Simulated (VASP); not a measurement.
# InGa3As4 (P-4m2) in VASP: single point with r2SCAN

Aim: the single point of InGa3As4 with r2SCAN.

All numbers are computed with VASP 6.6.1; they aren't measurements. Logs are shortened: lines on timing, memory, paths and dates and some standing lists are left out, and cuts for length are marked.

## 1. The cell of the first run

The structure is tetragonal, space group P-4m2 (No. 115). Conventional cell: a = 4.080 Å, b = 4.080 Å, c = 11.588 Å, α = 90.00°, β = 90.00°, γ = 90.00°. Ga (site symmetry 2mm) has 4 As at 2.46 to 2.47 Å within 3.3 Å. Ga (site symmetry -4m2) has 4 As at 2.47 Å within 3.3 Å. As (site symmetry 2mm) has 4 Ga at 2.47 Å within 3.3 Å. As (site symmetry 2mm) has 2 Ga at 2.46 Å and 2 In at 2.61 Å within 3.3 Å. Within 3.4 Å of In (site symmetry -4m2) lie 4 As at 2.61 Å.

## 2. Single point, r2SCAN

POSCAR

```
InGa3As4
1.0
    4.0799044233      0.0000000000      0.0000000000
    0.0000000000      4.0799044233      0.0000000000
    0.0000000000      0.0000000000     11.5876096393
Ga As In
3 4 1
Direct
    0.0000000000      0.0000000000      0.7593578769
    0.5000000000      0.5000000000      0.0000000000
    0.0000000000      0.0000000000      0.2406421231
    0.0000000000      0.5000000000      0.8797599882
    0.5000000000      0.0000000000      0.1202400118
    0.0000000000      0.5000000000      0.3597937564
    0.5000000000      0.0000000000      0.6402062436
    0.5000000000      0.5000000000      0.5000000000
```

INCAR.step1

```
SYSTEM = InGa3As4
ALGO = Normal ; EDIFF = 1E-5
ENCUT = 560 ; GGA = PE
GGA_COMPAT = .FALSE. ; ISMEAR = -1
LASPH = .TRUE. ; LCHARG = .FALSE.
LREAL = .FALSE. ; LWAVE = .TRUE.
NBANDS = 66 ; NELM = 120
PREC = Accurate ; SIGMA = 0.02
```

INCAR.step2

```
SYSTEM = InGa3As4
ALGO = Normal ; EDIFF = 1E-6
ENCUT = 560 ; GGA_COMPAT = .FALSE.
ISIF = 2 ; ISMEAR = -1
ISTART = 1 ; LASPH = .TRUE.
LCHARG = .FALSE. ; LMIXTAU = .TRUE.
LREAL = .FALSE. ; LWAVE = .FALSE.
METAGGA = R2SCAN ; NBANDS = 66
NELM = 120 ; PREC = Accurate
SIGMA = 0.02
```

KPOINTS

```
k-points
0
G
  6 6 2
  0 0 0
```

Potentials or basis: VASP PAW PBE potentials, release 64 (Ga_d, As_d, In_d).

Started as:

```console
$ cat potpaw_PBE.64/Ga_d/POTCAR potpaw_PBE.64/As_d/POTCAR potpaw_PBE.64/In_d/POTCAR > POTCAR
$ cp INCAR.step1 INCAR
$ mpirun -np 1 vasp_std > vasp.out
$ cp INCAR.step2 INCAR
$ mpirun -np 1 vasp_std > vasp.out
```

OUTCAR:

```text
SYSTEM = InGa3As4
   EDIFF = 1E-6
   ENCUT = 560
   ISIF = 2
   ISMEAR = -1
   ISTART = 1
   LASPH = .TRUE.
   LREAL = .FALSE.
   METAGGA = R2SCAN
   NELM = 120
   PREC = Accurate

 ion  position               nearest neighbor table
   1  0.000  0.000  0.759-   7 2.46   7 2.46   4 2.47   4 2.47
   2  0.500  0.500  0.000-   4 2.47   5 2.47   5 2.47   4 2.47
   3  0.000  0.000  0.241-   6 2.46   6 2.46   5 2.47   5 2.47
   4  0.000  0.500  0.880-   2 2.47   2 2.47   1 2.47   1 2.47
   5  0.500  0.000  0.120-   2 2.47   2 2.47   3 2.47   3 2.47
   6  0.000  0.500  0.360-   3 2.46   3 2.46   8 2.61   8 2.61
   7  0.500  0.000  0.640-   1 2.46   1 2.46   8 2.61   8 2.61
   8  0.500  0.500  0.500-   6 2.61   7 2.61   7 2.61   6 2.61

  LATTYP: Found a simple tetragonal cell.
 ALAT       =     4.0799044233
 C/A-ratio  =     2.8401669346

  Lattice vectors:

 A1 = (   4.0799044233,   0.0000000000,   0.0000000000)
 A2 = (   0.0000000000,   4.0799044233,   0.0000000000)
 A3 = (   0.0000000000,   0.0000000000,  11.5876096393)

Analysis of symmetry for initial positions (statically):
=====================================================================
 Subroutine PRICEL returns:
 Original cell was already a primitive cell.

 Routine SETGRP: Setting up the symmetry group for a
 simple tetragonal supercell.

 Subroutine GETGRP returns: Found  8 space group operations
 (whereof  8 operations were pure point group operations)
 out of a pool of 16 trial point group operations.

The static configuration has the point symmetry D_2d.

Analysis of symmetry for dynamics (positions and initial velocities):
=====================================================================
 Subroutine PRICEL returns:
 Original cell was already a primitive cell.

 Routine SETGRP: Setting up the symmetry group for a
 simple tetragonal supercell.

 Subroutine GETGRP returns: Found  8 space group operations
 (whereof  8 operations were pure point group operations)
 out of a pool of 16 trial point group operations.

The dynamic configuration has the point symmetry D_2d.

 Subroutine INISYM returns: Found  8 space group operations
 (whereof  8 operations are pure point group operations),
 and found     1 'primitive' translations

----------------------------------------------------------------------------------------

                                     Primitive cell

  volume of cell :     192.8829

  direct lattice vectors                    reciprocal lattice vectors
     4.079904423  0.000000000  0.000000000     0.245103781  0.000000000  0.000000000
     0.000000000  4.079904423  0.000000000     0.000000000  0.245103781  0.000000000
     0.000000000  0.000000000 11.587609639     0.000000000  0.000000000  0.086299076

  length of vectors
     4.079904423  4.079904423 11.587609639     0.245103781  0.245103781  0.086299076

  position of ions in fractional coordinates (direct lattice)
     0.000000000  0.000000000  0.759357877
     0.500000000  0.500000000  0.000000000
     0.000000000  0.000000000  0.240642123
     0.000000000  0.500000000  0.879759988
     0.500000000  0.000000000  0.120240012
     0.000000000  0.500000000  0.359793756
     0.500000000  0.000000000  0.640206244
     0.500000000  0.500000000  0.500000000

  ion indices of the primitive-cell ions
   primitive index   ion index
                 1           1
                 2           2
                 3           3
                 4           4
                 5           5
                 6           6
                 7           7
                 8           8

----------------------------------------------------------------------------------------

 KPOINTS: k-points

Automatic generation of k-mesh.
 Grid dimensions read from file:
 generate k-points for:    6    6    2

 Generating k-lattice:

  Cartesian coordinates                     Fractional coordinates (reciprocal lattice)
     0.040850630  0.000000000  0.000000000     0.166666667  0.000000000  0.000000000
     0.000000000  0.040850630  0.000000000     0.000000000  0.166666667  0.000000000
     0.000000000  0.000000000  0.043149538     0.000000000  0.000000000  0.500000000

  Length of vectors
     0.040850630  0.040850630  0.043149538

  Shift w.r.t. Gamma in fractional coordinates (k-lattice)
     0.000000000  0.000000000  0.000000000

 Subroutine IBZKPT returns following result:
 ===========================================

 Found     20 irreducible k-points:

 Following reciprocal coordinates:
            Coordinates               Weight
  0.000000  0.000000  0.000000      1.000000
  0.166667  0.000000  0.000000      4.000000
  0.333333  0.000000  0.000000      4.000000
  0.500000  0.000000  0.000000      2.000000
  0.166667  0.166667  0.000000      4.000000
  0.333333  0.166667  0.000000      8.000000
[... 12 lines left out ...]
  0.500000  0.333333  0.500000      4.000000
  0.500000  0.500000  0.500000      1.000000
   k-points           NKPTS =     20   k-points in BZ     NKDIM =     20   number of bands    NBANDS=     66
   number of dos      NEDOS =    301   number of ions     NIONS =      8
   total plane-waves  NPLWV =  92160
   dimension x,y,z NGX =    32 NGY =   32 NGZ =   90
   dimension x,y,z NGXF=    64 NGYF=   64 NGZF=  180
   ions per type =               3   4   1
   NGX,Y,Z   is equivalent  to a cutoff of  13.04, 13.04, 12.91 a.u.
   NGXF,Y,Z  is equivalent  to a cutoff of  26.08, 26.08, 25.82 a.u.
 SYSTEM =  InGa3As4
   PREC   = accura    normal or accurate (medium, high low for compatibility)
   ISTART =      1    job   : 0-new  1-cont  2-samecut
   ICHARG =      0    charge: 1-file 2-atom 10-const
   ISPIN  =      1    spin polarized calculation?
   LNONCOLLINEAR =      F non collinear calculations
   LSORBIT =      F    spin-orbit coupling
   LASPH  =      T    aspherical Exc in radial PAW
   ENCUT  =  560.0 eV  41.16 Ry    6.42 a.u.   7.87  7.87 22.36*2*pi/ulx,y,z
   NELM   =    120;   NELMIN=  2; NELMDL=  0     # of ELM steps
   EDIFF  = 0.1E-05   stopping-criterion for ELM
   LREAL  =      F    real-space projection
   EDIFFG = 0.1E-04   stopping-criterion for IOM
   NSW    =      0    number of steps for IOM
   IBRION =     -1    ionic relax: 0-MD 1-quasi-New 2-CG
   NFREE  =      0    steps in history (QN), initial steepest desc. (CG)
   ISIF   =      2    stress and relaxation
   ISYM   =      2    0-nonsym 1-usesym 2-fastsym
   POTIM  = 0.5000    time-step for ionic-motion
   TEBEG  =    0.0;   TEEND  =   0.0 temperature during run
   PSTRESS=    0.0 pullay stress
   NELECT =     112.0000    total number of electrons
   NUPDOWN=      -1.0000    fix difference up-down
   EMIN   =  10.00;   EMAX   =-10.00  energy-range for DOS
   EFERMI =   0.00;   METHOD = LEGACY
   ISMEAR =    -1;   SIGMA  =   0.02  broadening in eV -4-tet -1-fermi 0-gaus
   EFERMI_NEDOS =   21; number of points for ismear=-14 and -15
   IALGO  =     38    algorithm
   IMIX   =      4    mixing-type and parameters
     AMIX     =   0.40;   BMIX     =  1.00
     AMIX_MAG =   1.60;   BMIX_MAG =  1.00
  volume/ion in A,a.u.               =      24.11       162.70
  Fermi-wavevector in a.u.,A,eV,Ry     =   1.365787  2.580963 25.379946  1.865373
  Thomas-Fermi vector in A             =   2.491985
   LORBIT       =      0    0 simple, 1 ext, 2 COOP (PROOUT), +10 PAW based schemes
   METAGGA = R2SCAN    functional components
   LHFCALC =     F    Hartree Fock is set to
   AEXX    =    0.0000 exact exchange contribution
   IVDW    =     0    specifies the selected vdW correction
   LEPSILON=     F    determine dielectric tensor
   LRPA    =     F    only Hartree local field effects (RPA)
 non-spin polarized calculation
  energy-cutoff  :      560.00
  volume of cell :      192.88
 maximum number of plane-waves:      5840
 NGX is ok and might be reduce to    32
   NGX = 15   NGY = 15   NGZ = 45

 number of electron     111.9999987 magnetization

 Free energy of the ion-electron system (eV)
  ---------------------------------------------------
  ext. energy  EPLUGINS =         0.00000000
  ---------------------------------------------------
  free energy    TOTEN  =      -119.18254507 eV

  energy without entropy =     -119.18254505  energy(sigma->0) =     -119.18254506

 E-fermi :   3.3424     XC(G=0): -10.5438

 val. band max:        3.0558498527   @ k =   0.0000   0.0000   0.0000
 cond. band min:       3.6148826323   @ k =   0.0000   0.0000   0.0000
 fundamental gap:      0.5590327796
 Fermi energy:         3.3423955567

 k-point     1 :       0.0000    0.0000    0.0000
  band No.  band energies     occupation
      1     -32.8613      2.00000
      2     -32.8608      2.00000
      3     -32.8582      2.00000
      4     -32.8582      2.00000
      5     -32.8572      2.00000
      6     -32.8572      2.00000
[... 58 lines left out ...]
     65       7.1286      0.00000
     66       7.1776      0.00000

 k-point     2 :       0.1667    0.0000    0.0000
  band No.  band energies     occupation
      1     -32.8610      2.00000
      2     -32.8606      2.00000
      3     -32.8582      2.00000
      4     -32.8581      2.00000
      5     -32.8574      2.00000
      6     -32.8573      2.00000
[... 58 lines left out ...]
     65       7.3349      0.00000
     66       8.0234      0.00000

 k-point     3 :       0.3333    0.0000    0.0000
  band No.  band energies     occupation
      1     -32.8605      2.00000
      2     -32.8602      2.00000
      3     -32.8583      2.00000
      4     -32.8580      2.00000
      5     -32.8578      2.00000
      6     -32.8575      2.00000
[... 1162 lines left out ...]
     65      10.0402      0.00000
     66      10.1413      0.00000

 k-point    20 :       0.5000    0.5000    0.5000
  band No.  band energies     occupation
      1     -32.8591      2.00000
      2     -32.8591      2.00000
      3     -32.8590      2.00000
      4     -32.8587      2.00000
      5     -32.8576      2.00000
      6     -32.8572      2.00000
[... 58 lines left out ...]
     65      11.2097      0.00000
     66      11.2157      0.00000

------------------------ aborting loop because EDIFF is reached ----------------------------------------

  FORCE on cell =-STRESS in cart. coord.  units (eV):
  Direction    XX          YY          ZZ          XY          YZ          ZX
  --------------------------------------------------------------------------------------
  -------------------------------------------------------------------------------------
  Total        0.1564093      0.1564093      0.1237692      0.0000000      0.0000000      0.0000000
  in kB        1.2992099      1.2992099      1.0280860      0.0000000      0.0000000      0.0000000
  external PRESSURE =       1.2088353 kB  Pullay stress =       0.0000000 kB

 VOLUME and BASIS-vectors are now :
 -----------------------------------------------------------------------------
  energy-cutoff  :      560.00
  volume of cell :      192.88
      direct lattice vectors                 reciprocal lattice vectors
     4.079904423  0.000000000  0.000000000     0.245103781  0.000000000  0.000000000
     0.000000000  4.079904423  0.000000000     0.000000000  0.245103781  0.000000000
     0.000000000  0.000000000 11.587609639     0.000000000  0.000000000  0.086299076

 POSITION                                       TOTAL-FORCE (eV/Angst)
 -----------------------------------------------------------------------------------
      0.00000      0.00000      8.79914        -0.000000      0.000000     -0.001484
      2.03995      2.03995      0.00000        -0.000000      0.000000     -0.000000
      0.00000      0.00000      2.78847        -0.000000      0.000000      0.001484
      0.00000      2.03995     10.19432        -0.000000      0.000000     -0.001896
      2.03995      0.00000      1.39329        -0.000000      0.000000      0.001896
      0.00000      2.03995      4.16915        -0.000000      0.000000      0.003286
      2.03995      0.00000      7.41846        -0.000000      0.000000     -0.003286
      2.03995      2.03995      5.79380         0.000000     -0.000000     -0.000000
 -----------------------------------------------------------------------------------
    total drift:                                0.000000      0.000000      0.000000

  FREE ENERGIE OF THE ION-ELECTRON SYSTEM (eV)
  ---------------------------------------------------
  free  energy   TOTEN  =      -119.1825450746 eV

  energy  without entropy=     -119.1825450544  energy(sigma->0) =     -119.18254506
```

Run time: 10 min. Hardware: 1 thread of Intel Xeon Platinum 8488C (Sapphire Rapids), shared host; peak memory 0.48 GiB.

What came out:

```yaml
Free_energy: -119.1825 eV
Pressure: 0.1 GPa
Largest_force: 0.003 eV/Å
Band_gap_on_the_k_mesh: 0.56 eV
```

Forces on the atoms (eV/Å):
```
Ga   0.000  0.000 -0.001
Ga   0.000  0.000  0.000
Ga   0.000  0.000  0.001
As   0.000  0.000 -0.002
As   0.000  0.000  0.002
As   0.000  0.000  0.003
As   0.000  0.000 -0.003
In   0.000  0.000  0.000
```

Levels at points of the mesh, in eV from the valence-band top:
| k point | band 54 | band 55 | band 56 | band 57 | band 58 | band 59 |
| --- | --- | --- | --- | --- | --- | --- |
| (0.00, 0.00, 0.00) | -0.10 | 0.00 | 0.00 | 0.56 | 1.68 | 1.80 |
| (0.50, 0.00, 0.00) | -1.18 | -1.16 | -0.68 | 1.09 | 1.31 | 2.69 |
| (0.50, 0.50, 0.00) | -2.67 | -2.67 | -2.56 | 1.74 | 1.74 | 1.91 |
| (0.00, 0.00, 0.50) | -0.80 | -0.47 | -0.47 | 1.67 | 1.69 | 2.11 |
| (0.50, 0.00, 0.50) | -1.39 | -1.36 | -0.68 | 2.06 | 2.13 | 2.19 |
| (0.50, 0.50, 0.50) | -2.98 | -2.95 | -2.95 | 2.73 | 2.73 | 2.87 |

Caveat: semilocal functionals underestimate gaps, and a narrow one can read as zero; the PAW data sets were made with another functional, which shifts forces and pressure a little; spin-orbit coupling is left out, which moves the levels of the heavy elements.
